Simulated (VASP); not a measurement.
Runs of VASP 6.6.1 on ScGa3. The structure is that of space group Pm-3m (No. 221), or close to it. The cells are those of the table. 

```tsv
task	cell	cutoff (eV)	smearing	gap on the mesh (eV)	pressure (GPa)	relaxed volume (Å³/atom)
single point	a = 3.999 Å, 4 atoms	520	fermi-dirac 0.15 eV	none	(a)	-
relaxation of cell and atoms	relaxed from a = 4.095 Å, 4 atoms	600	gaussian 0.1 eV	none	0.0	16.04
single point	a = 3.998 Å, 4 atoms	520	gaussian 0.1 eV	none	0.3	-
relaxation of cell and atoms	relaxed from a = 3.998 Å, 4 atoms	600	fermi-dirac 0.15 eV	none	0.0	16.04
```

Alike in all rows: level LDA; potentials or basis VASP PAW LDA potentials, release 64 (Sc_sv, Ga_d); no spin polarisation; k mesh 10 × 10 × 10.

Task: Fill in the values left out.

Result: (a) 0.4.

A k mesh can miss the band edges, and the runs leave out spin-orbit coupling on Ga.

A gap of «none» marks levels without a gap at the run's occupations.

Time and hardware: 4 timed runs behind this (inputs of 4 atoms) took 70 s to 8.6 min of wall time each, on one MPI rank of Intel Xeon Platinum 8488C (Sapphire Rapids). The hosts were shared, so the times are rough.
